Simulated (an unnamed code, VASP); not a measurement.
**Li2Se in VASP and in the unnamed code**

The input POSCAR:

```
Li2Se
1.0
    0.0000000000      2.9935210614      2.9935210614
    2.9935210614      0.0000000000      2.9935210614
    2.9935210614      2.9935210614      0.0000000000
Se Li
1 2
Direct
    0.0000000000      0.0000000000      0.0000000000
    0.2500000000      0.2500000000      0.2500000000
    0.7500000000      0.7500000000      0.7500000000
```

Contents of INCAR.step1:

```
ALGO = Normal
EDIFF = 1E-5
ENCUT = 650
GGA = PE
GGA_COMPAT = False
ISIF = 2
ISMEAR = 0
LASPH = True
LCHARG = False
LREAL = False
LWAVE = True
NBANDS = 13
NELM = 120
PREC = Accurate
SIGMA = 0.01
```

INCAR.step2

```
AEXX = 0.2
ALGO = Normal
EDIFF = 1E-6
ENCUT = 650
GGA = PE
GGA_COMPAT = False
HFSCREEN = 0.5
ISIF = 2
ISMEAR = 0
ISTART = 1
LASPH = True
LCHARG = False
LHFCALC = True
LREAL = False
LWAVE = False
NBANDS = 13
NELM = 120
PREC = Accurate
PRECFOCK = Normal
SIGMA = 0.01
```

File KPOINTS:

```
k-points
0
Gamma
  4 4 4
```

Input for the unnamed code:

```yaml
crystal:
  lattice:
    - [0.0, 2.9935210614, 2.9935210614]
    - [2.9935210614, 0.0, 2.9935210614]
    - [2.9935210614, 2.9935210614, 0.0]
  atoms:
    - { symbol: Se, position: [0.0, 0.0, 0.0] }
    - { symbol: Li, position: [0.25, 0.25, 0.25] }
    - { symbol: Li, position: [0.75, 0.75, 0.75] }
kpoints:
  mp_grid: { grid: [4, 4, 4] }
hamiltonian:
  xc: { exchange: pbe, correlation: pbe, exx: { coeff: 0.2, omega: 0.5 } }
scf:
  occupations: { method: fixed }
  n_extra_bands: 4
output:
  forces: true
  stress: true
  eigenvalues: true
```

Alike in both runs: task single point; functional PBE-based screened hybrid with a share of 0.2 of exact exchange and HFSCREEN = 0.5; k mesh 4 × 4 × 4; no spin polarisation.

|  | VASP | unnamed code |
| --- | --- | --- |
| version | VASP 6.6.1 | unnamed code |
| potentials or method | VASP PAW PBE potentials, release 64 (Se, Li_sv) | plane waves |
| plane-wave cutoff (eV) | 650 | 420 |
| occupations | gaussian, width 0.01 eV | fixed |
| valence electrons in the cell | 12 | 22 |

```tsv
	VASP	unnamed code	unnamed code less VASP
gap on the k mesh at the Fermi level (eV)	3.30	3.29	-0.004
pressure (GPa)	-0.1	0.1	+0.19
```

VASP's potentials were made for PBE, not for PBE-based screened hybrid. VASP's potentials hold 12 valence electrons a cell and the unnamed code's 22, so a difference there can come from the potentials and not from the codes. The unnamed code's warnings: stress exchange threshold loose, stress scf threshold loose.

The k mesh is coarse, so the values compare programs but aren't converged.

Time and hardware:

- unnamed code: 8.3 s of wall time on 4 threads of an Arm Neoverse N1, started by `dft run input.yaml --threads 4 --pin off --max-ram 3686MiB --backend cpu --events-out ev --progress --plain --runs-dir out`.

Each time is that of a single run on a host shared with other jobs, which can slow it. A time includes anything else that the run computed. The unnamed code was a development build. These times show the scale of the cost.
